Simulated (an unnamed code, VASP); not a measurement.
One calculation of TaN, two programs

INCAR

```
SYSTEM = TaN
ALGO = Normal
EDIFF = 1E-6
EDIFFG = -0.005
ENCUT = 600
GGA = PE
IBRION = 2
ISIF = 3
ISMEAR = 0
LASPH = .TRUE.
LCHARG = .FALSE.
LREAL = .FALSE.
LWAVE = .FALSE.
NELM = 60
NSW = 100
PREC = Accurate
SIGMA = 0.1
```

Contents of KPOINTS:

```
k-points
0
G
  12 12 6
  0 0 0
```

The input POSCAR:

```
TaN
1.0
    3.1182143036      0.0000002921      0.0000000000
   -1.5591074048      2.7004526553      0.0000000000
    0.0000000000      0.0000000000      7.6801128954
Ta N
3 3
Direct
    0.0000000000      0.0000000000      0.0000000000
    0.3333333333      0.6666666667      0.3333333333
    0.6666666667      0.3333333333      0.6666666667
    0.6666666667      0.3333333333      0.1666666667
    0.0000000000      0.0000000000      0.5000000000
    0.3333333333      0.6666666667      0.8333333333
```

Input for the unnamed code:

```yaml
crystal:
  lattice:
    - [3.1182143036, 2.921e-07, 0.0]
    - [-1.5591074048, 2.7004526553, 0.0]
    - [0.0, 0.0, 7.6801128954]
  atoms:
    - { symbol: Ta, position: [0.0, 0.0, 0.0] }
    - { symbol: "N", position: [0.6666666667, 0.3333333333, 0.1666666667] }
    - { symbol: Ta, position: [0.3333333333, 0.6666666667, 0.3333333333] }
    - { symbol: "N", position: [0.0, 0.0, 0.5] }
    - { symbol: Ta, position: [0.6666666667, 0.3333333333, 0.6666666667] }
    - { symbol: "N", position: [0.3333333333, 0.6666666667, 0.8333333333] }
basis:
  ecutwfc: 420
kpoints:
  mp_grid: { grid: [12, 12, 6] }
hamiltonian:
  xc: pbe
scf:
  occupations: { method: gaussian, width: 0.1 }
output:
  forces: true
  stress: true
  eigenvalues: true
  write_density: true
  write_potential: true
  elf: true
  volumetric_format: npy
relax:
  adjacent_minimum: "off"
  f_tol: 0.005
  max_steps: 80
  cell: { stress_tol: 0.05 }
```

Alike in both runs: task relaxation of cell and atoms; functional PBE; k mesh 12 × 12 × 6; occupations gaussian, width 0.1 eV; no spin polarisation.

|  | VASP | unnamed code |
| --- | --- | --- |
| version | VASP 6.6.1 | unnamed code |
| potentials or method | VASP PAW PBE potentials, release 64 (Ta_pv, N) | scalar-relativistic, plane waves, PAW |
| plane-wave cutoff (eV) | 600 | 420 |
| valence electrons in the cell | 48 | 54 |

VASP gave:

```
gap on the k mesh at the Fermi level, each at its own relaxed structure (eV) : none
relaxed volume (Å³/atom)                                                     : 10.79
```

Estimate the unnamed code's values.

gap on the k mesh at the Fermi level, each at its own relaxed structure (eV): none; relaxed volume (Å³/atom): 10.77.

A gap of «none» marks a metal or a gap that the smearing closes. VASP's potentials hold 48 valence electrons a cell and the unnamed code's 54, so a difference there can come from the potentials and not from the codes.

Spin-orbit coupling is off throughout.

Run times:

|  | unnamed code | VASP |
| --- | --- | --- |
| wall time | 54 s | not given |
| run on | 1 thread | 1 core |
| processor | Arm Neoverse V2 | AMD EPYC 7R43 (Zen 3) |
| launch command | `dft run input.yaml --threads 1 --pin off --max-ram 2560MiB --backend cpu --events-out ev --progress --plain --runs-dir out` | `mpirun -np 1 vasp_std > vasp.out` |

Each run was timed once on a host shared with other jobs, which can slow it. The unnamed code's time covers its whole relaxation, of 6 steps. The unnamed code was a development build. These times show the scale of the cost.
